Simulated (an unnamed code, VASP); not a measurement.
**One calculation of Zr2O, two programs**

Contents of POSCAR:

```
Zr2O
1.0
    3.3363692053      0.0000000000      0.0000000000
    0.0000000000      3.3363692053      0.0000000000
    0.0000000000      0.0000000000     10.1307906608
Zr O
4 2
Direct
    0.0000000000      0.5000000000      0.1254339891
    0.0000000000      0.5000000000      0.6254339891
    0.5000000000      0.0000000000      0.3745660109
    0.5000000000      0.0000000000      0.8745660109
    0.0000000000      0.0000000000      0.0000000000
    0.5000000000      0.5000000000      0.5000000000
```

The input INCAR.step1:

```
PREC = Accurate ; ENCUT = 600
ISMEAR = 0 ; SIGMA = 0.1
LREAL = F ; LASPH = T
NELM = 80 ; GGA = PE
ALGO = Normal ; EDIFF = 1E-4
LWAVE = T ; LCHARG = F
KPAR = 4
```

The input INCAR.step2:

```
PREC = Accurate ; ENCUT = 600
EDIFF = 1E-7 ; ISMEAR = 0
SIGMA = 0.1 ; LREAL = F
LASPH = T ; NELM = 80
ALGO = Normal ; ISIF = 3
LWAVE = F ; LCHARG = F
METAGGA = R2SCAN ; LMIXTAU = T
IBRION = 2 ; NSW = 100
EDIFFG = -0.01 ; ISTART = 1
KPAR = 4
```

KPOINTS

```
Automatic mesh
0
Gamma
  12 12 4
```

Input for the unnamed code:

```yaml
crystal:
  lattice:
    - [3.3363692053, 0.0, 0.0]
    - [0.0, 3.3363692053, 0.0]
    - [0.0, 0.0, 10.1307906608]
  atoms:
    - { symbol: Zr, position: [0.0, 0.5, 0.1254339891] }
    - { symbol: Zr, position: [0.0, 0.5, 0.6254339891] }
    - { symbol: Zr, position: [0.5, 0.0, 0.3745660109] }
    - { symbol: Zr, position: [0.5, 0.0, 0.8745660109] }
    - { symbol: O, position: [0.0, 0.0, 0.0] }
    - { symbol: O, position: [0.5, 0.5, 0.5] }
basis:
  ecutwfc: 500
kpoints:
  mp_grid: { grid: [12, 12, 4] }
hamiltonian:
  xc: r2scan
scf:
  occupations: { method: gaussian, width: 0.1 }
output:
  forces: true
  stress: true
  eigenvalues: true
relax:
  adjacent_minimum: "off"
  f_tol: 0.01
  max_steps: 80
  cell: { stress_tol: 0.05 }
```

Alike in both runs: task relaxation of cell and atoms; functional r2SCAN; k mesh 12 × 12 × 4; occupations gaussian, width 0.1 eV; no spin polarisation.

|  | VASP | unnamed code |
| --- | --- | --- |
| version | VASP 6.6.1 | unnamed code |
| potentials or method | VASP PAW PBE potentials, release 64 (Zr_sv, O) | scalar-relativistic, plane waves, PAW |
| plane-wave cutoff (eV) | 600 | 500 |
| valence electrons in the cell | 60 | 60 |

```csv
,VASP,unnamed code,unnamed code less VASP
"gap on the k mesh at the Fermi level, each at its own relaxed structure (eV)",none,none,-
relaxed volume (Å³/atom),18.71,18.72,+0.002
relaxed length of the cell vector where the two differ most in proportion (Å),10.236,10.235,-0.0014
```

VASP's potentials were made for PBE, not for r2SCAN. A gap of «none» marks a metal or a gap that the smearing closes.

Cost of the runs:

- unnamed code: 238 s of wall time on 1 thread of an Arm Neoverse V2, started by `dft run input.yaml --threads 1 --pin off --max-ram 3072MiB --backend cpu --events-out ev --progress --plain --runs-dir out`.

Each run was timed once on a shared host, so it is rough. The unnamed code's time covers its whole relaxation, of 6 steps. The unnamed code was a development build. These times show the scale of the cost.
